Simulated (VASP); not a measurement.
**TiSi6Mo: single point with PBE**

Crystal: TiSi6Mo.

```
Ti Si Mo
1.0
     0.00000    3.83818    3.83818
     3.83818    0.00000    3.83818
     3.83818    3.83818    0.00000
Ti Si Mo
1 6 1
Direct
  0.00000 0.00000 0.00000
  0.00000 0.50000 0.50000
  0.50000 0.00000 0.50000
  0.00000 0.00000 0.50000
  0.50000 0.00000 0.00000
  0.00000 0.50000 0.00000
  0.50000 0.50000 0.00000
  0.50000 0.50000 0.50000
```

```json
{
  "Program": "VASP 6.6.1",
  "Task": "single point",
  "Functional": "PBE",
  "Potentials or basis": "VASP PAW PBE potentials, release 64 (Ti_sv, Si, Mo_sv)",
  "Cutoff": "500 eV",
  "k mesh": "4 × 4 × 4",
  "Occupations": "gaussian, width 0.2 eV",
  "Spin": "no spin polarisation",
  "Dipole correction": "no",
  "Further INCAR settings": "ALGO = Normal; EDIFF = 1e-06; NBANDS = 35"
}
```

| Item | Value |
| --- | --- |
| Pressure | -0.1 GPa |
| Band gap on the k mesh | zero (bands 25 and 26 overlap by 0.86 eV) |

Levels at points of the mesh, in eV from the Fermi level:
```csv
k point,band 21,band 22,band 23,band 24,band 25,band 26,band 27,band 28,band 29,band 30
"(0.00, 0.00, 0.00)",-4.55,-1.07,-1.07,-1.07,-0.32,-0.10,0.37,0.37,1.93,1.93
"(0.50, 0.00, 0.00)",-1.73,-1.31,-0.72,-0.72,-0.03,-0.03,0.02,0.54,1.28,1.28
"(0.50, 0.50, 0.00)",-1.41,-1.26,-1.25,-1.25,-0.53,-0.49,-0.45,0.27,0.38,1.05
```

Wall time 70 s on 1 thread of Intel Xeon 8481C, with other jobs on the host, peak memory 0.25 GiB.
